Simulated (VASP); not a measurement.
# SnSe: single point with PBE

SnSe:

```
Sn Se
1.0
    -1.82112    1.82112    3.13731
     1.82112   -1.82112    3.13731
     1.82112    1.82112   -3.13731
Sn Se
1 1
Direct
  0.29191 0.29191 0.00000
  0.70809 0.70809 0.00000
```

The cell was generated, and may not be a known phase.

```
Program             : VASP 6.6.1
Task                : single point
Functional          : PBE
Potentials or basis : VASP PAW PBE potentials, release 64 (Sn_d, Se)
Cutoff              : 520 eV
k mesh              : 6 × 6 × 6
Occupations         : gaussian, width 0.1 eV
Spin                : no spin polarisation
```

The pressure is 35.9 GPa. The largest force is 0.485 eV/Å. The band gap on the k mesh is zero (bands 10 and 11 overlap by 0.03 eV).

Forces in eV/Å, atoms in the order of the input:
```
Sn   0.000  0.000 -0.485
Se   0.000  0.000  0.485
```

Stress tensor (GPa, compression positive):
```
44.38  0.00  0.00
 0.00 44.38  0.00
 0.00  0.00 18.84
```

Levels at points of the mesh, in eV from the Fermi level:
| k point | band 6 | band 7 | band 8 | band 9 | band 10 | band 11 | band 12 | band 13 | band 14 | band 15 |
| --- | --- | --- | --- | --- | --- | --- | --- | --- | --- | --- |
| (0.00, 0.00, 0.00) | -17.16 | -4.40 | -4.15 | -4.15 | -3.59 | 1.44 | 3.78 | 3.78 | 3.90 | 5.81 |
| (0.50, 0.00, 0.00) | -15.47 | -10.70 | -4.96 | -3.17 | -1.61 | 1.10 | 1.19 | 2.04 | 7.29 | 9.44 |
| (0.50, 0.50, 0.00) | -14.44 | -8.50 | -7.33 | -6.94 | -4.84 | 0.16 | 4.06 | 7.01 | 8.24 | 8.53 |
| (0.50, 0.50, 0.50) | -15.57 | -9.59 | -5.39 | -5.39 | -4.43 | 1.79 | 5.85 | 7.22 | 7.22 | 11.03 |

Run time: 42 s on 1 thread of Intel Xeon 8259CL, with other jobs on the host, peak memory 0.18 GiB.

Caveat: the stress differs along the axes, from 19 to 44 GPa; semilocal functionals underestimate gaps, and a narrow one can read as zero; spin-orbit coupling is left out, which moves the levels of the heavy elements.
